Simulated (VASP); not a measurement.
# GaSb (F-43m) in VASP: a series of runs

The runs below take GaSb through single point, with PBE, r2SCAN.

Program: VASP 6.6.1. These are calculated values, not measurements. Logs are shortened: lines on timing, memory, paths and dates and some standing lists are left out, and cuts for length are marked.

## 1. The cell of the first run

The structure is cubic, space group F-43m (No. 216). Conventional cell: a = 6.151 Å, b = 6.151 Å, c = 6.151 Å, α = 90.00°, β = 90.00°, γ = 90.00°. Within 3.5 Å of Ga (site symmetry -43m) lie 4 Sb at 2.66 Å. Sb (site symmetry -43m) has 4 Ga at 2.66 Å within 3.5 Å.

## 2. Single point, PBE (29.09 Å³/atom)

Contents of INCAR:

```
  PREC = Accurate
  ENCUT = 500
  EDIFF = 1E-6
  ISMEAR = 0
  SIGMA = 0.1
  LREAL = F
  LASPH = T
  NELM = 120
  ALGO = Normal
  ISIF = 2
  LWAVE = F
  LCHARG = T
  GGA = PE
  LELF = T
  LVHAR = T
  NBANDS = 16
  GGA_COMPAT = F
```

Contents of KPOINTS:

```
Automatic mesh
0
Gamma
  12 12 12
```

Contents of POSCAR:

```
GaSb
1.0
    0.0000000000      3.0755354502      3.0755354502
    3.0755354502      0.0000000000      3.0755354502
    3.0755354502      3.0755354502      0.0000000000
Ga Sb
1 1
Direct
    0.0000000000      0.0000000000      0.0000000000
    0.2500000000      0.2500000000      0.2500000000
```

Potentials or basis: VASP PAW PBE potentials, release 64 (Ga_d, Sb).

Run with:

```console
$ cat potpaw_PBE.64/Ga_d/POTCAR potpaw_PBE.64/Sb/POTCAR > POTCAR
$ mpirun -np 1 vasp_std > vasp.out
```

OUTCAR:

```text
PREC = Accurate
   ENCUT = 500
   EDIFF = 1E-6
   ISMEAR = 0
   LREAL = F
   LASPH = T
   NELM = 120
   ISIF = 2
   GGA = PE

 ion  position               nearest neighbor table
   1  0.000  0.000  0.000-   2 2.66   2 2.66   2 2.66   2 2.66
   2  0.250  0.250  0.250-   1 2.66   1 2.66   1 2.66   1 2.66

  LATTYP: Found a face centered cubic cell.
 ALAT       =     6.1510709004

  Lattice vectors:

 A1 = (   0.0000000000,   3.0755354502,   3.0755354502)
 A2 = (   3.0755354502,   0.0000000000,   3.0755354502)
 A3 = (   3.0755354502,   3.0755354502,   0.0000000000)

Analysis of symmetry for initial positions (statically):
=====================================================================
 Subroutine PRICEL returns:
 Original cell was already a primitive cell.

 Routine SETGRP: Setting up the symmetry group for a
 face centered cubic supercell.

 Subroutine GETGRP returns: Found 24 space group operations
 (whereof 24 operations were pure point group operations)
 out of a pool of 48 trial point group operations.

The static configuration has the point symmetry T_d .

Analysis of symmetry for dynamics (positions and initial velocities):
=====================================================================
 Subroutine PRICEL returns:
 Original cell was already a primitive cell.

 Routine SETGRP: Setting up the symmetry group for a
 face centered cubic supercell.

 Subroutine GETGRP returns: Found 24 space group operations
 (whereof 24 operations were pure point group operations)
 out of a pool of 48 trial point group operations.

The dynamic configuration has the point symmetry T_d .

 Subroutine INISYM returns: Found 24 space group operations
 (whereof 24 operations are pure point group operations),
 and found     1 'primitive' translations

----------------------------------------------------------------------------------------

                                     Primitive cell

  volume of cell :      58.1825

  direct lattice vectors                    reciprocal lattice vectors
     0.000000000  3.075535450  3.075535450    -0.162573317  0.162573317  0.162573317
     3.075535450  0.000000000  3.075535450     0.162573317 -0.162573317  0.162573317
     3.075535450  3.075535450  0.000000000     0.162573317  0.162573317 -0.162573317

  length of vectors
     4.349463945  4.349463945  4.349463945     0.281585245  0.281585245  0.281585245

  position of ions in fractional coordinates (direct lattice)
     0.000000000  0.000000000  0.000000000
     0.250000000  0.250000000  0.250000000

[... 76 lines left out ...]
   EDIFF  = 0.1E-05   stopping-criterion for ELM
   LREAL  =      F    real-space projection
   EDIFFG = 0.1E-04   stopping-criterion for IOM
   NSW    =      0    number of steps for IOM
   IBRION =     -1    ionic relax: 0-MD 1-quasi-New 2-CG
   NFREE  =      0    steps in history (QN), initial steepest desc. (CG)
   ISIF   =      2    stress and relaxation
   ISYM   =      2    0-nonsym 1-usesym 2-fastsym
   POTIM  = 0.5000    time-step for ionic-motion
   TEBEG  =    0.0;   TEEND  =   0.0 temperature during run
   PSTRESS=    0.0 pullay stress
   NELECT =      18.0000    total number of electrons
   NUPDOWN=      -1.0000    fix difference up-down
   EMIN   =  10.00;   EMAX   =-10.00  energy-range for DOS
   EFERMI =   0.00;   METHOD = LEGACY
   ISMEAR =     0;   SIGMA  =   0.10  broadening in eV -4-tet -1-fermi 0-gaus
   EFERMI_NEDOS =   21; number of points for ismear=-14 and -15
   IALGO  =     38    algorithm
   IMIX   =      4    mixing-type and parameters
     AMIX     =   0.40;   BMIX     =  1.00
     AMIX_MAG =   1.60;   BMIX_MAG =  1.00
  volume/ion in A,a.u.               =      29.09       196.32
  Fermi-wavevector in a.u.,A,eV,Ry     =   1.107223  2.092347 16.679951  1.225942
  Thomas-Fermi vector in A             =   2.243734
   LORBIT       =      0    0 simple, 1 ext, 2 COOP (PROOUT), +10 PAW based schemes
   GGA     = PE    functional components
   LHFCALC =     F    Hartree Fock is set to
   AEXX    =    0.0000 exact exchange contribution
   IVDW    =     0    specifies the selected vdW correction
   LEPSILON=     F    determine dielectric tensor
   LRPA    =     F    only Hartree local field effects (RPA)
 non-spin polarized calculation
 Gauss-broadening in eV      SIGMA  =   0.10
  energy-cutoff  :      500.00
  volume of cell :       58.18
 maximum number of plane-waves:      1492
   NGX = 15   NGY = 15   NGZ = 15

 number of electron      17.9999995 magnetization

 Free energy of the ion-electron system (eV)
  ---------------------------------------------------
  ext. energy  EPLUGINS =         0.00000000
  ---------------------------------------------------
  free energy    TOTEN  =        -7.36417907 eV

  energy without entropy =       -7.36404452  energy(sigma->0) =       -7.36411180

 E-fermi :   4.7537     XC(G=0):  -9.0192

 val. band max:        4.7050131627   @ k =   0.0000   0.0000   0.0000
 cond. band min:       5.0758184016   @ k =   0.5000   0.0000   0.0000
 fundamental gap:      0.3708052389
 Fermi energy:         4.7536857249

 k-point     1 :       0.0000    0.0000    0.0000
  band No.  band energies     occupation
      1     -10.2962      2.00000
      2     -10.2962      2.00000
      3     -10.2962      2.00000
      4     -10.2489      2.00000
      5     -10.2489      2.00000
      6      -6.6599      2.00000
[... 433 lines left out ...]
      3     -10.2831      2.00000
      4     -10.2504      2.00000
      5     -10.2489      2.00000
      6      -4.8890      2.00000
[... 8 lines left out ...]
     15      13.3573      0.00000
     16      13.8114      0.00000

 [... further k-points ...]

------------------------ aborting loop because EDIFF is reached ----------------------------------------

  FORCE on cell =-STRESS in cart. coord.  units (eV):
  Direction    XX          YY          ZZ          XY          YZ          ZX
  --------------------------------------------------------------------------------------
  -------------------------------------------------------------------------------------
  Total        0.5534394      0.5534394      0.5534394      0.0000000      0.0000000      0.0000000
  in kB       15.2401211     15.2401211     15.2401211      0.0000000      0.0000000      0.0000000
  external PRESSURE =      15.2401211 kB  Pullay stress =       0.0000000 kB

 VOLUME and BASIS-vectors are now :
 -----------------------------------------------------------------------------
  energy-cutoff  :      500.00
  volume of cell :       58.18
      direct lattice vectors                 reciprocal lattice vectors
     0.000000000  3.075535450  3.075535450    -0.162573317  0.162573317  0.162573317
     3.075535450  0.000000000  3.075535450     0.162573317 -0.162573317  0.162573317
     3.075535450  3.075535450  0.000000000     0.162573317  0.162573317 -0.162573317

 POSITION                                       TOTAL-FORCE (eV/Angst)
 -----------------------------------------------------------------------------------
      0.00000      0.00000      0.00000        -0.000000     -0.000000     -0.000000
      1.53777      1.53777      1.53777         0.000000      0.000000      0.000000
 -----------------------------------------------------------------------------------
    total drift:                                0.000000      0.000000      0.000000

  FREE ENERGIE OF THE ION-ELECTRON SYSTEM (eV)
  ---------------------------------------------------
  free  energy   TOTEN  =        -7.3641790732 eV

  energy  without entropy=       -7.3640445215  energy(sigma->0) =       -7.36411180
```

Wall time 30 s (1 thread of Intel Xeon 8481C, shared host); peak memory 0.22 GiB.

What came out:

```yaml
Free_energy: -7.3642 eV
Pressure: 1.5 GPa
Band_gap_on_the_k_mesh: zero (filled and empty bands touch)
```

Levels at points of the mesh, in eV from the Fermi level:
```csv
k point,band 6,band 7,band 8,band 9,band 10,band 11,band 12,band 13
"(0.00, 0.00, 0.00)",-11.41,-0.13,-0.05,-0.05,-0.05,2.73,2.73,2.73
"(0.50, 0.00, 0.00)",-9.83,-6.33,-1.18,-1.18,0.32,3.70,3.70,6.43
"(0.50, 0.50, 0.00)",-9.02,-6.79,-2.57,-2.57,0.87,1.23,8.53,8.53
```

Caveat: semilocal functionals underestimate gaps, and a narrow one can read as zero; spin-orbit coupling is left out, which moves the levels of the heavy elements.

## 3. Single point, PBE (32.99 Å³/atom)

This run uses another cell than the first one, of 32.99 Å³/atom.

Contents of INCAR:

```
PREC = Accurate
ENCUT = 500
EDIFF = 1E-6
ISMEAR = 0
SIGMA = 0.1
LREAL = False
LASPH = True
NELM = 120
ALGO = Normal
ISIF = 2
LWAVE = False
LCHARG = False
GGA = PE
NBANDS = 16
GGA_COMPAT = False
```

Contents of KPOINTS:

```
regular mesh
0
Gamma
  12 12 12
```

Contents of POSCAR:

```
GaSb
1.0
    0.0000000000      3.2072123895      3.2072123895
    3.2072123895      0.0000000000      3.2072123895
    3.2072123895      3.2072123895      0.0000000000
Ga Sb
1 1
Direct
    0.0000000000      0.0000000000      0.0000000000
    0.2500000000      0.2500000000      0.2500000000
```

Potentials or basis: VASP PAW PBE potentials, release 64 (Ga_d, Sb).

Run with:

```console
$ cat potpaw_PBE.64/Ga_d/POTCAR potpaw_PBE.64/Sb/POTCAR > POTCAR
$ mpirun -np 1 vasp_std > vasp.out
```

Wall time 49 s (1 thread of Intel Xeon 8481C, shared host); peak memory 0.25 GiB.

The run converged. Its results:

* Free energy: -7.3055 eV
* Pressure: -3.3 GPa
* Band gap on the k mesh: zero (filled and empty bands touch)

Levels at points of the mesh, in eV from the Fermi level:
```
           k point  band 6  band 7  band 8  band 9  band 10  band 11  band 12  band 13
(0.00, 0.00, 0.00)  -10.62   -0.95   -0.04   -0.04    -0.04     2.76     2.76     2.76
(0.50, 0.00, 0.00)   -9.33   -5.79   -0.99   -0.99     0.10     3.68     3.68     6.46
(0.50, 0.50, 0.00)   -8.70   -6.26   -2.16   -2.16     0.97     1.45     7.74     7.74
```

Caveat: the cell stands under tension; semilocal functionals underestimate gaps, and a narrow one can read as zero; spin-orbit coupling is left out, which moves the levels of the heavy elements.

## 4. Single point, r2SCAN

This run uses another cell than the first one, of 29.99 Å³/atom.

Contents of POSCAR:

```
GaSb
1.0
    0.0000000000      3.1069206327      3.1069206327
    3.1069206327      0.0000000000      3.1069206327
    3.1069206327      3.1069206327      0.0000000000
Ga Sb
1 1
Direct
    0.0000000000      0.0000000000      0.0000000000
    0.2500000000      0.2500000000      0.2500000000
```

Contents of INCAR.step1:

```
PREC = Accurate
ENCUT = 550
ISMEAR = 0
SIGMA = 0.1
LREAL = False
LASPH = True
NELM = 120
NBANDS = 16
GGA = PE
ALGO = Normal
EDIFF = 1E-5
LWAVE = True
LCHARG = False
GGA_COMPAT = False
```

Contents of INCAR.step2:

```
PREC = Accurate
ENCUT = 550
EDIFF = 1E-6
ISMEAR = 0
SIGMA = 0.1
LREAL = False
LASPH = True
NELM = 120
ALGO = Normal
ISIF = 2
LWAVE = False
LCHARG = False
METAGGA = R2SCAN
LMIXTAU = True
NBANDS = 16
ISTART = 1
GGA_COMPAT = False
```

KPOINTS is that of step 3.

Run with:

```console
$ cat potpaw_PBE.64/Ga_d/POTCAR potpaw_PBE.64/Sb/POTCAR > POTCAR
$ cp INCAR.step1 INCAR
$ mpirun -np 1 vasp_std > vasp.out
$ cp INCAR.step2 INCAR
$ mpirun -np 1 vasp_std > vasp.out
```

Wall time 6.9 min (1 thread of Oxide Virtual Turin-like, shared host); peak memory 0.23 GiB.

Results (log left out):

- Free energy: -37.5927 eV
- Pressure: -1.9 GPa
- Band gap on the k mesh: 0.10 eV

Levels at points of the mesh, in eV from the valence-band top:
```
           k point  band 7  band 8  band 9  band 10  band 11  band 12
(0.00, 0.00, 0.00)    0.00    0.00    0.00     0.10     3.00     3.00
(0.50, 0.00, 0.00)   -6.35   -1.14   -1.14     0.58     4.01     4.01
(0.50, 0.50, 0.00)   -6.83   -2.53   -2.53     1.16     1.56     8.95
```

Caveat: semilocal functionals underestimate gaps, and a narrow one can read as zero; the PAW data sets were made with another functional, which shifts forces and pressure a little; spin-orbit coupling is left out, which moves the levels of the heavy elements. A k mesh can miss the band edges.

## 5. Single point, PBE, non-collinear spin, zero start, spin-orbit coupling

This run uses another cell than the first one, of 29.99 Å³/atom.

Contents of INCAR:

```
SYSTEM = GaSb
ALGO = Normal
EDIFF = 1E-6
ENCUT = 500
GGA = PE
GGA_COMPAT = .FALSE.
ISIF = 2
ISMEAR = 0
LASPH = .TRUE.
LCHARG = .TRUE.
LORBIT = 11
LORBMOM = .TRUE.
LREAL = .FALSE.
LSORBIT = .TRUE.
LVHAR = .TRUE.
LWAVE = .FALSE.
MAGMOM = 0 0 0 0 0 0
NBANDS = 30
NELM = 200
PREC = Accurate
SIGMA = 0.1
```

Contents of KPOINTS:

```
k-points
0
G
  12 12 12
  0 0 0
```

POSCAR is that of step 4.

Run with:

```console
$ cat potpaw_PBE.64/Ga_d/POTCAR potpaw_PBE.64/Sb/POTCAR > POTCAR
$ mpirun -np 1 vasp_ncl > vasp.out
```

Run time: 6 min. Hardware: 1 thread of Oxide Virtual Turin-like, shared host; peak memory 0.47 GiB.

It converged, with:

| Property | Result |
| --- | --- |
| Free energy | -7.4413 eV |
| Pressure | 0.1 GPa |
| Net moment | 0.00 μB per cell |
| Valence electrons inside the program's atomic spheres | Ga 11.59; Sb 2.47 |

Moments on the atoms (μB; x, y, z):
```
Ga  0.00 0.00 0.00
Sb  0.00 0.00 0.00
```

## 6. The runs side by side

```csv
level,spin,cell,cutoff (eV),gap on the mesh (eV),pressure (GPa)
PBE,off,"a = 4.349 Å, angles 60.0°, 2 atoms",500,none,1.5
PBE,off,"a = 4.536 Å, angles 60.0°, 2 atoms",500,none,-3.3
r2SCAN,off,"a = 4.394 Å, angles 60.0°, 2 atoms",550,0.10,-1.9
PBE,"non-collinear, zero start, SOC","a = 4.394 Å, angles 60.0°, 2 atoms",500,-,0.1
```

Alike in all rows: task single point; potentials or basis VASP PAW PBE potentials, release 64 (Ga_d, Sb); k mesh 12 × 12 × 12; smearing gaussian 0.1 eV.

Caveats: semilocal functionals underestimate gaps, and a narrow one can read as zero (at least some runs); spin-orbit coupling is left out, which moves the levels of the heavy elements (at least some runs); the cell stands under tension (at least some runs); the PAW data sets were made with another functional, which shifts forces and pressure a little (at least some runs).

Absolute energies hang on the potentials; compare differences alone.

The gap in the log of VASP goes by the Fermi energy; the results here count the filled bands.